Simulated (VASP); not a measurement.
# TiSe2 (P-3m1) in VASP: a series of runs, part 2 of 2

VASP 6.6.1. Earlier steps stand in the parts before.

## 3. Single point, PBE+D2

INCAR reads:

```
  PREC = Accurate
  ENCUT = 520
  EDIFF = 1E-7
  ISMEAR = 0
  SIGMA = 0.02
  LREAL = False
  LASPH = True
  ALGO = Normal
  NELM = 100
  ISIF = 2
  LWAVE = False
  LCHARG = False
  IVDW = 1
```

KPOINTS reads:

```
k-points
0
Gamma
  6 6 3
```

POSCAR reads:

```
TiSe2
1.0
    3.5360000000      0.0000000000      0.0000000000
   -1.7680000000      3.0622658278      0.0000000000
    0.0000000000      0.0000000000      6.0040000000
Se Ti
2 1
Direct
    0.6666666667      0.3333333333      0.7448000000
    0.3333333333      0.6666666667      0.2552000000
    0.0000000000      0.0000000000      0.0000000000
```

Potentials or basis: VASP PAW PBE potentials, release 64 (Se, Ti_sv).

The run is started by

```bash
> cat potpaw_PBE.64/Se/POTCAR potpaw_PBE.64/Ti_sv/POTCAR > POTCAR
> mpirun -np 1 vasp_std > vasp.out
```

OUTCAR:

```text
PREC = Accurate
   ENCUT = 520
   EDIFF = 1E-7
   ISMEAR = 0
   LREAL = False
   LASPH = True
   NELM = 100
   ISIF = 2
   IVDW = 1
  IVDW =   1

 Found     17 irreducible k-points:

 Following reciprocal coordinates:
            Coordinates               Weight
  0.000000  0.000000  0.000000      1.000000
  0.166667  0.000000  0.000000      6.000000
  0.333333  0.000000  0.000000      6.000000
  0.500000  0.000000  0.000000      3.000000
  0.166667  0.166667  0.000000      6.000000
  0.333333  0.166667  0.000000     12.000000
   k-points           NKPTS =     17   k-points in BZ     NKDIM =     17   number of bands    NBANDS=     16
   number of dos      NEDOS =    301   number of ions     NIONS =      3
   total plane-waves  NPLWV =  37632
   dimension x,y,z NGX =    28 NGY =   28 NGZ =   48
   dimension x,y,z NGXF=    56 NGYF=   56 NGZF=   96
   ions per type =               2   1
   NGX,Y,Z   is equivalent  to a cutoff of  13.16, 13.16, 13.29 a.u.
   NGXF,Y,Z  is equivalent  to a cutoff of  26.33, 26.33, 26.58 a.u.
 SYSTEM =  unknown system
   PREC   = accura    normal or accurate (medium, high low for compatibility)
   ISTART =      0    job   : 0-new  1-cont  2-samecut
   ICHARG =      2    charge: 1-file 2-atom 10-const
   ISPIN  =      1    spin polarized calculation?
   LNONCOLLINEAR =      F non collinear calculations
   LSORBIT =      F    spin-orbit coupling
   LASPH  =      T    aspherical Exc in radial PAW
   ENCUT  =  520.0 eV  38.22 Ry    6.18 a.u.   6.57  6.57 11.16*2*pi/ulx,y,z
   NELM   =    100;   NELMIN=  2; NELMDL= -5     # of ELM steps
   EDIFF  = 0.1E-06   stopping-criterion for ELM
   LREAL  =      F    real-space projection
   EDIFFG = 0.1E-05   stopping-criterion for IOM
   NSW    =      0    number of steps for IOM
   IBRION =     -1    ionic relax: 0-MD 1-quasi-New 2-CG
   NFREE  =      0    steps in history (QN), initial steepest desc. (CG)
   ISIF   =      2    stress and relaxation
   ISYM   =      2    0-nonsym 1-usesym 2-fastsym
   POTIM  = 0.5000    time-step for ionic-motion
   TEBEG  =    0.0;   TEEND  =   0.0 temperature during run

   SCALEE = 1.0000    scale energy and forces
   PSTRESS=    0.0 pullay stress
   NELECT =      24.0000    total number of electrons
   NUPDOWN=      -1.0000    fix difference up-down
   EMIN   =  10.00;   EMAX   =-10.00  energy-range for DOS
   EFERMI =   0.00;   METHOD = LEGACY
   ISMEAR =     0;   SIGMA  =   0.02  broadening in eV -4-tet -1-fermi 0-gaus
   EFERMI_NEDOS =   21; number of points for ismear=-14 and -15
   IALGO  =     38    algorithm
   IMIX   =      4    mixing-type and parameters
     AMIX     =   0.40;   BMIX     =  1.00
     AMIX_MAG =   1.60;   BMIX_MAG =  1.00
  volume/ion in A,a.u.               =      21.67       146.24
  Fermi-wavevector in a.u.,A,eV,Ry     =   1.174393  2.219280 18.765127  1.379198
  Thomas-Fermi vector in A             =   2.310790
   LORBIT       =      0    0 simple, 1 ext, 2 COOP (PROOUT), +10 PAW based schemes
   GGA     = PE    functional components
   LHFCALC =     F    Hartree Fock is set to
   AEXX    =    0.0000 exact exchange contribution
   IVDW    =     1    specifies the selected vdW correction
   LEPSILON=     F    determine dielectric tensor
   LRPA    =     F    only Hartree local field effects (RPA)

   CSHIFT  =0.1000    complex shift for real part using Kramers Kronig

   OMEGAMAX=  -1.0    maximum frequency
 non-spin polarized calculation
 Gauss-broadening in eV      SIGMA  =   0.02
  energy-cutoff  :      520.00
  volume of cell :       65.01
 maximum number of plane-waves:      1768
 NGX is ok and might be reduce to    28
   NGX = 13   NGY = 13   NGZ = 23

 number of electron      24.0000001 magnetization

 Free energy of the ion-electron system (eV)
  ---------------------------------------------------
  ext. energy  EPLUGINS =         0.00000000
  ---------------------------------------------------
  free energy    TOTEN  =       -18.15860116 eV

  energy without entropy =      -18.15820656  energy(sigma->0) =      -18.15840386

 E-fermi :   4.7994     XC(G=0):  -9.9971

 val. band max:        4.7505065032   @ k =   0.5000   0.0000   0.3333
 cond. band min:       4.8130732158   @ k =   0.0000   0.3333   0.3333
 fundamental gap:      0.0625667125
 Fermi energy:         4.7994072135

 k-point     1 :       0.0000    0.0000    0.0000
  band No.  band energies     occupation
      1     -52.8147      2.00000
      2     -29.0432      2.00000
      3     -29.0290      2.00000
      4     -29.0290      2.00000
      5      -9.1609      2.00000
      6      -7.7333      2.00000
[... 8 lines left out ...]
     15       5.4442      0.00000
     16       8.1105      0.00000

 k-point     2 :       0.1667    0.0000    0.0000
  band No.  band energies     occupation
      1     -52.8128      2.00000
      2     -29.0512      2.00000
      3     -29.0383      2.00000
      4     -29.0340      2.00000
      5      -8.8702      2.00000
      6      -7.6382      2.00000
[... 8 lines left out ...]
     15       6.0507      0.00000
     16       7.7547      0.00000

 k-point     3 :       0.3333    0.0000    0.0000
  band No.  band energies     occupation
      1     -52.8091      2.00000
      2     -29.0951      2.00000
      3     -29.0440      2.00000
      4     -29.0288      2.00000
      5      -8.1588      2.00000
      6      -7.4633      2.00000
[... 8 lines left out ...]
     15       6.3970      0.00000
     16       8.1002      0.00000

 k-point     4 :       0.5000    0.0000    0.0000
  band No.  band energies     occupation
      1     -52.8072      2.00000
      2     -29.1170      2.00000
      3     -29.0490      2.00000
      4     -29.0240      2.00000
      5      -7.5686      2.00000
      6      -7.5250      2.00000
[... 8 lines left out ...]
     15       6.5332      0.00000
     16       7.9964      0.00000

 k-point     5 :       0.1667    0.1667    0.0000
  band No.  band energies     occupation
      1     -52.8100      2.00000
      2     -29.0799      2.00000
      3     -29.0459      2.00000
      4     -29.0310      2.00000
      5      -8.3657      2.00000
      6      -7.4970      2.00000
[... 8 lines left out ...]
     15       6.3304      0.00000
     16       7.3539      0.00000

 k-point     6 :       0.3333    0.1667    0.0000
  band No.  band energies     occupation
      1     -52.8072      2.00000
      2     -29.1055      2.00000
      3     -29.0606      2.00000
      4     -29.0240      2.00000
      5      -7.6978      2.00000
      6      -7.4014      2.00000
[... 8 lines left out ...]
     15       6.4602      0.00000
     16       7.4487      0.00000

 [... further k-points ...]

------------------------ aborting loop because EDIFF is reached ----------------------------------------

  DFT-D2 method for vdW energy calculation

  Number of pair interactions contributing to vdW energy:   48318

  Edisp (eV):   -0.78134

  FORCE on cell =-STRESS in cart. coord.  units (eV):
  Direction    XX          YY          ZZ          XY          YZ          ZX
  --------------------------------------------------------------------------------------
  -------------------------------------------------------------------------------------
  Total      -0.14601    -0.14601     0.76332     0.00000    -0.00000     0.00000
  in kB      -3.59842    -3.59842    18.81143     0.00000    -0.00000     0.00000
  external pressure =        3.87 kB  Pullay stress =        0.00 kB

 VOLUME and BASIS-vectors are now :
 -----------------------------------------------------------------------------
  energy-cutoff  :      520.00
  volume of cell :       65.01
      direct lattice vectors                 reciprocal lattice vectors
     3.536000000  0.000000000  0.000000000     0.282805430  0.163277791  0.000000000
    -1.768000000  3.062265828  0.000000000     0.000000000  0.326555582  0.000000000
     0.000000000  0.000000000  6.004000000     0.000000000  0.000000000  0.166555630

 POSITION                                       TOTAL-FORCE (eV/Angst)
 -----------------------------------------------------------------------------------
      1.76800      1.02076      4.47178         0.000000      0.000000     -0.095995
     -0.00000      2.04151      1.53222        -0.000000      0.000000      0.095995
      0.00000      0.00000      0.00000        -0.000000      0.000000      0.000000
 -----------------------------------------------------------------------------------
    total drift:                                0.000000     -0.000000     -0.000000

  FREE ENERGIE OF THE ION-ELECTRON SYSTEM (eV)
  ---------------------------------------------------
  free  energy   TOTEN  =       -18.9399414508 eV

  energy  without entropy=      -18.9395468461  energy(sigma->0) =      -18.93974415
```

OSZICAR:

```text
N       E                     dE             d eps       ncg     rms          rms(c)
DAV:   1     0.198825927565E+03    0.19883E+03   -0.11954E+04   544   0.147E+03
DAV:   2     0.668034663913E+00   -0.19816E+03   -0.19663E+03   592   0.368E+02
DAV:   3    -0.206464466488E+02   -0.21314E+02   -0.20617E+02   816   0.105E+02
DAV:   4    -0.212060813583E+02   -0.55963E+00   -0.55936E+00   672   0.178E+01
DAV:   5    -0.212331695578E+02   -0.27088E-01   -0.27086E-01   848   0.323E+00    0.123E+01
DAV:   6    -0.198552393064E+02    0.13779E+01   -0.47390E+01   744   0.491E+01    0.114E+01
DAV:   7    -0.184547638103E+02    0.14005E+01   -0.30027E+01   776   0.357E+01    0.494E+00
DAV:   8    -0.182492355062E+02    0.20553E+00   -0.46603E+00   672   0.155E+01    0.269E+00
DAV:   9    -0.181589396252E+02    0.90296E-01   -0.83097E-01   720   0.653E+00    0.378E-01
DAV:  10    -0.181600781914E+02   -0.11386E-02   -0.15645E-02   560   0.107E+00    0.339E-01
DAV:  11    -0.181602804967E+02   -0.20231E-03   -0.51081E-02   816   0.140E+00    0.298E-01
DAV:  12    -0.181585702202E+02    0.17103E-02   -0.13550E-02   768   0.778E-01    0.496E-02
DAV:  13    -0.181586177292E+02   -0.47509E-04   -0.20294E-04   624   0.123E-01    0.333E-02
DAV:  14    -0.181586040637E+02    0.13666E-04   -0.52138E-05   752   0.513E-02    0.146E-02
DAV:  15    -0.181586010742E+02    0.29895E-05   -0.33588E-05   792   0.301E-02    0.228E-03
DAV:  16    -0.181586011647E+02   -0.90498E-07   -0.79561E-07   584   0.728E-03
   1 F= -.18939941E+02 E0= -.18939744E+02  d E =-.394605E-03
```

stdout:

```text
POSCAR found type information on POSCAR SeTi
 POSCAR found :  2 types and       3 ions
 scaLAPACK will be used
 LDA part: xc-table for (Slater+PW92), standard interpolation
 POSCAR, INCAR and KPOINTS ok, starting setup
 FFT: planning ... GRIDC
 FFT: planning ... GRID_SOFT
 FFT: planning ... GRID
 WAVECAR not read
 entering main loop
```

Wall time 16 s (1 thread of AMD EPYC 9R45 (Zen 5), shared host); peak memory 0.15 GiB.

Results:

| Item | Value |
| --- | --- |
| Free energy | -18.9399 eV |
| Pressure | 0.4 GPa |
| Largest force | 0.096 eV/Å |
| Band gap on the k mesh | zero (bands 12 and 13 overlap by 0.50 eV) |
| Dispersion energy per atom | -0.260 eV |

Forces in eV/Å, atoms in the order of the input:
```
Se   0.000  0.000 -0.096
Se   0.000  0.000  0.096
Ti   0.000  0.000  0.000
```

## 4. Single point, PBE+TS

INCAR: that of step 3 with these lines changed.

```diff
@@ -12,2 +12,2 @@
   LCHARG = False
-  IVDW = 1
+  IVDW = 2
```

KPOINTS is that of step 3.

POSCAR is that of step 3.

The run is started by

```bash
> cat potpaw_PBE.64/Se/POTCAR potpaw_PBE.64/Ti_sv/POTCAR > POTCAR
> mpirun -np 1 vasp_std > vasp.out
```

It took 20 s on 1 thread of AMD EPYC 9R45 (Zen 5), shared host; peak memory 0.15 GiB.

It converged, with:

| Item | Value |
| --- | --- |
| Free energy | -18.9833 eV |
| Pressure | -0.4 GPa |
| Largest force | 0.185 eV/Å |
| Band gap on the k mesh | zero (bands 12 and 13 overlap by 0.50 eV) |
| Hirshfeld charges | Se -0.16; Ti +0.32 e |
| Dispersion energy per atom | -0.275 eV |

Forces on the atoms (eV/Å):
```
Se   0.000  0.000 -0.185
Se   0.000  0.000  0.185
Ti   0.000  0.000  0.000
```

Stress tensor (GPa, compression positive):
```
-0.75  0.00  0.00
 0.00 -0.75  0.00
 0.00  0.00  0.31
```

Levels at points of the mesh, in eV from the Fermi level:
| k point | band 9 | band 10 | band 11 | band 12 | band 13 | band 14 | band 15 | band 16 |
| --- | --- | --- | --- | --- | --- | --- | --- | --- |
| (0.00, 0.00, 0.00) | -2.32 | 0.19 | 0.45 | 0.45 | 0.47 | 0.47 | 0.64 | 3.31 |
| (0.50, 0.00, 0.00) | -2.76 | -2.70 | -2.29 | -1.39 | 0.09 | 1.35 | 1.73 | 3.20 |

## 5. Single point, PBE+TS

INCAR: that of step 4 with these lines changed.

```diff
@@ -13 +13,2 @@
   IVDW = 2
+  LVDWSCS = True
```

KPOINTS is that of step 4.

POSCAR is that of step 4.

The run is started by

```bash
> cat potpaw_PBE.64/Se/POTCAR potpaw_PBE.64/Ti_sv/POTCAR > POTCAR
> mpirun -np 1 vasp_std > vasp.out
```

Run time: 32 s. Hardware: 1 thread of AMD EPYC 9R45 (Zen 5), shared host; peak memory 0.15 GiB.

Results (log left out):

```
Free energy                : -19.0509 eV
Pressure                   : -0.9 GPa
Largest force              : 0.182 eV/Å
Band gap on the k mesh     : zero (bands 12 and 13 overlap by 0.50 eV)
Hirshfeld charges          : Se -0.16; Ti +0.32 e
Dispersion energy per atom : -0.297 eV
```

Forces in eV/Å, atoms in the order of the input:
```
Se   0.000  0.000 -0.182
Se   0.000  0.000  0.182
Ti   0.000  0.000  0.000
```

Stress tensor (GPa, compression positive):
```
-1.25  0.00  0.00
 0.00 -1.25  0.00
 0.00  0.00 -0.25
```

Levels at points of the mesh, in eV from the Fermi level:
| k point | band 10 | band 11 | band 12 | band 13 | band 14 | band 15 |
| --- | --- | --- | --- | --- | --- | --- |
| (0.00, 0.00, 0.00) | 0.19 | 0.45 | 0.45 | 0.47 | 0.47 | 0.64 |
| (0.50, 0.00, 0.00) | -2.70 | -2.29 | -1.39 | 0.09 | 1.35 | 1.73 |

## 6. Single point, revPBE+D4, collinear spin, zero start

INCAR reads:

```
SYSTEM = TiSe2
PREC = Accurate
ENCUT = 500
EDIFF = 1E-6
ISMEAR = -1
SIGMA = 0.025
LREAL = .False.
LASPH = .True.
NELM = 200
ALGO = Normal
ISIF = 2
LWAVE = .False.
LCHARG = .False.
ISPIN = 2
MAGMOM = 0 0 0
LORBIT = 11
NUPDOWN = 0.0
LMAXMIX = 4
GGA = RE
IVDW = 13
NBANDS = 23
GGA_COMPAT = .False.
```

KPOINTS reads:

```
regular mesh
0
Gamma
  9 9 5
  0 0 0
```

POSCAR is that of step 5.

Potentials or basis: VASP PAW PBE potentials, release 64 (Se, Ti_sv).

The run is started by

```bash
> cat potpaw_PBE.64/Se/POTCAR potpaw_PBE.64/Ti_sv/POTCAR > POTCAR
> mpirun -np 1 vasp_std > vasp.out
```

OUTCAR:

```text
SYSTEM = TiSe2
   PREC = Accurate
   ENCUT = 500
   EDIFF = 1E-6
   ISMEAR = -1
   LREAL = .False.
   LASPH = .True.
   NELM = 200
   ISIF = 2
   ISPIN = 2
   LORBIT = 11
   NUPDOWN = 0.0
   GGA = RE
   IVDW = 13

 ion  position               nearest neighbor table
   1  0.667  0.333  0.745-   3 2.55   3 2.55   3 2.55
   2  0.333  0.667  0.255-   3 2.55   3 2.55   3 2.55
   3  0.000  0.000  0.000-   1 2.55   2 2.55   1 2.55   2 2.55   1 2.55   2 2.55

  LATTYP: Found a hexagonal cell.
 ALAT       =     3.5360000000
 C/A-ratio  =     1.6979638009

  Lattice vectors:

 A1 = (   3.5360000000,   0.0000000000,   0.0000000000)
 A2 = (  -1.7680000000,   3.0622658278,   0.0000000000)
 A3 = (   0.0000000000,   0.0000000000,   6.0040000000)

Analysis of symmetry for initial positions (statically):
=====================================================================
 Subroutine PRICEL returns:
 Original cell was already a primitive cell.

[... 1448 lines left out ...]
 [... further k-points ...]

------------------------ aborting loop because EDIFF is reached ----------------------------------------

  DFT-D4 for vdW energy calculation

  Edisp (eV):   -1.79487

  FORCE on cell =-STRESS in cart. coord.  units (eV):
  Direction    XX          YY          ZZ          XY          YZ          ZX
  --------------------------------------------------------------------------------------
  -------------------------------------------------------------------------------------
  Total      -0.61452    -0.61452    -0.18826     0.00000     0.00000     0.00000
  in kB     -15.14446   -15.14446    -4.63962     0.00000     0.00000     0.00000
  external pressure =      -11.64 kB  Pullay stress =        0.00 kB

 VOLUME and BASIS-vectors are now :
 -----------------------------------------------------------------------------
  energy-cutoff  :      500.00
  volume of cell :       65.01
      direct lattice vectors                 reciprocal lattice vectors
     3.536000000  0.000000000  0.000000000     0.282805430  0.163277791  0.000000000
    -1.768000000  3.062265828  0.000000000     0.000000000  0.326555582  0.000000000
     0.000000000  0.000000000  6.004000000     0.000000000  0.000000000  0.166555630

 POSITION                                       TOTAL-FORCE (eV/Angst)
 -----------------------------------------------------------------------------------
      1.76800      1.02076      4.47178        -0.000000      0.000000     -0.134954
     -0.00000      2.04151      1.53222         0.000000     -0.000000      0.134954
      0.00000      0.00000      0.00000         0.000000      0.000000      0.000000
 -----------------------------------------------------------------------------------
    total drift:                                0.000000     -0.000000     -0.000000

  FREE ENERGIE OF THE ION-ELECTRON SYSTEM (eV)
  ---------------------------------------------------
  free  energy   TOTEN  =       -19.0056928365 eV

  energy  without entropy=      -19.0037432357  energy(sigma->0) =      -19.00471804

 total charge

# of ion       s       p       d       tot
------------------------------------------
    1        1.472   2.365   0.035   3.872
    2        1.472   2.365   0.035   3.872
    3        2.179   6.160   1.824  10.163
--------------------------------------------------
tot          5.123  10.891   1.894  17.908

 magnetization (x)

# of ion       s       p       d       tot
------------------------------------------
    1       -0.000   0.000   0.000  -0.000
    2       -0.000   0.000   0.000  -0.000
    3       -0.000  -0.000   0.000  -0.000
--------------------------------------------------
tot         -0.000  -0.000   0.000  -0.000
```

It took 2 min on 1 thread of Intel Xeon Platinum 8375C at 2.90GHz (Ice Lake), shared host; peak memory 0.28 GiB.

Results:

* Free energy: -19.0057 eV
* Pressure: -1.2 GPa
* Largest force: 0.135 eV/Å
* Net moment: 0.00 μB per cell
* Valence electrons inside the program's atomic spheres: Se 3.87; Ti 10.16
* Dispersion energy per atom: -0.598 eV

Forces in eV/Å, atoms in the order of the input:
```
Se   0.000  0.000 -0.135
Se   0.000  0.000  0.135
Ti   0.000  0.000  0.000
```

Stress tensor (GPa, compression positive):
```
-1.51  0.00  0.00
 0.00 -1.51  0.00
 0.00  0.00 -0.46
```

Caveat: the PAW data sets were made with another functional, which shifts forces and pressure a little; the total moment is fixed, so each spin has its own Fermi level.

## 7. Overview

| level | spin | fixed moment (μB) | k mesh | cutoff (eV) | smearing | dipole correction | gap on the mesh (eV) | pressure (GPa) | largest force (eV/Å) |
| --- | --- | --- | --- | --- | --- | --- | --- | --- | --- |
| PBE | off | - | 6 × 6 × 4 | 500 | fermi-dirac 0.02 eV | no | none | 1.6 | 0.12 |
| PBE+D2 | off | - | 6 × 6 × 3 | 520 | gaussian 0.02 eV | - | none | 0.4 | 0.10 |
| PBE+TS | off | - | 6 × 6 × 3 | 520 | gaussian 0.02 eV | - | none | -0.9 | 0.18 |
| revPBE+D4 | collinear, zero start | 0.0 | 9 × 9 × 5 | 500 | fermi-dirac 0.025 eV | no | - | -1.2 | 0.13 |

Alike in all rows: task single point; potentials or basis VASP PAW PBE potentials, release 64 (Se, Ti_sv); cell as given.

The pressure there spans -1.2 GPa (revPBE+D4) to 1.6 GPa (PBE); a positive pressure means that this level wants a larger cell, a negative one a smaller.

Caveats: this functional lacks dispersion, which binds the layers, so the pressure and a relaxed spacing across them are unreliable (at least some runs); the PAW data sets were made with another functional, which shifts forces and pressure a little (at least some runs); the total moment is fixed, so each spin has its own Fermi level (at least some runs).

Total energies depend on the potentials used, so only differences within one code and one set of settings carry meaning.
